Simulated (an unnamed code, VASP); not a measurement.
## Cu2O in VASP and in the unnamed code

File INCAR:

```
SYSTEM = Cu2O
ALGO     = Normal         ! electronic algorithm
EDIFF    = 1E-6           ! SCF threshold, eV
ENCUT    = 600            ! plane-wave cutoff, eV
GGA      = PE             ! functional
GGA_COMPAT= .FALSE.      
ISIF     = 2              ! what is computed and relaxed
ISMEAR   = -1             ! smearing method
LASPH    = .TRUE.         ! aspherical terms in the spheres
LCHARG   = .TRUE.         ! write CHGCAR
LELF     = .TRUE.         ! ELF
LREAL    = .FALSE.        ! projectors in reciprocal space
LVHAR    = .TRUE.       
LWAVE    = .FALSE.        ! write WAVECAR
NBANDS   = 21             ! bands
NELM     = 120            ! most SCF steps
PREC     = Accurate       ! precision mode
SIGMA    = 0.02           ! smearing width, eV
```

KPOINTS

```
k-points
0
G
  8 8 8
  0 0 0
```

Contents of POSCAR:

```
Cu2O
1.0
    0.0000000000      2.5465465617      2.5465465617
    2.5465465617      0.0000000000      2.5465465617
    2.5465465617      2.5465465617      0.0000000000
O Cu
1 2
Direct
    0.0000000000      0.0000000000      0.0000000000
    0.2500000000      0.2500000000      0.2500000000
    0.7500000000      0.7500000000      0.7500000000
```

Input for the unnamed code:

```yaml
crystal:
  lattice:
    - [0.0, 2.5465465617, 2.5465465617]
    - [2.5465465617, 0.0, 2.5465465617]
    - [2.5465465617, 2.5465465617, 0.0]
  atoms:
    - { symbol: O, position: [0.0, 0.0, 0.0] }
    - { symbol: Cu, position: [0.25, 0.25, 0.25] }
    - { symbol: Cu, position: [0.75, 0.75, 0.75] }
kpoints:
  mp_grid: { grid: [8, 8, 8] }
  band_path:
    path:
      - [0.0, 0.0, 0.0]
      - [0.5, 0.0, 0.5]
      - [0.625, 0.25, 0.625]
      - [0.375, 0.375, 0.75]
      - [0.5, 0.5, 0.5]
      - [0.5, 0.25, 0.75]
      - [0.0, 0.0, 0.5]
      - [0.0, 0.20931, 0.20931]
    npoints: 1
hamiltonian:
  xc: pbe
  pseudopotentials: { kind: paw, paw: { folder: soft_1 } }
scf:
  occupations: { method: fermi_dirac, width: 0.02 }
  n_extra_bands: 4
output:
  forces: true
  stress: true
  eigenvalues: true
  write_density: true
  write_potential: true
  elf: true
  volumetric_format: npy
```

Alike in both runs: task single point; functional PBE; k mesh 8 × 8 × 8; occupations fermi-dirac, width 0.02 eV; no spin polarisation.

|  | VASP | unnamed code |
| --- | --- | --- |
| version | VASP 6.6.1 | unnamed code |
| potentials or method | VASP PAW PBE potentials, release 64 (O, Cu) | plane waves, PAW |
| plane-wave cutoff (eV) | 600 | 420 |
| valence electrons in the cell | 28 | 44 |

The unnamed code gave:

- pressure (GPa): 5.7

Task: What did VASP give for the same quantities?

Result: Pressure (GPa): 6.2.

VASP's potentials hold 28 valence electrons a cell and the unnamed code's 44, so a difference there can come from the potentials and not from the codes.

Cost of the runs:

|  | VASP | unnamed code |
| --- | --- | --- |
| wall time | not given | 2.6 s |
| run on | 1 core | 4 threads |
| processor | Intel Xeon 8259CL | AMD EPYC (Zen 3) |
| launch command | `mpirun -np 1 vasp_std > vasp.out` | `dft run input.yaml --threads 4 --pin off --max-ram 4608MiB --backend cpu --events-out ev --progress --plain --runs-dir out` |

Each time is that of a single run on a shared host, so it is rough. A run may also have computed things that aren't shown. The unnamed code was a development build. These times show the scale of the cost.
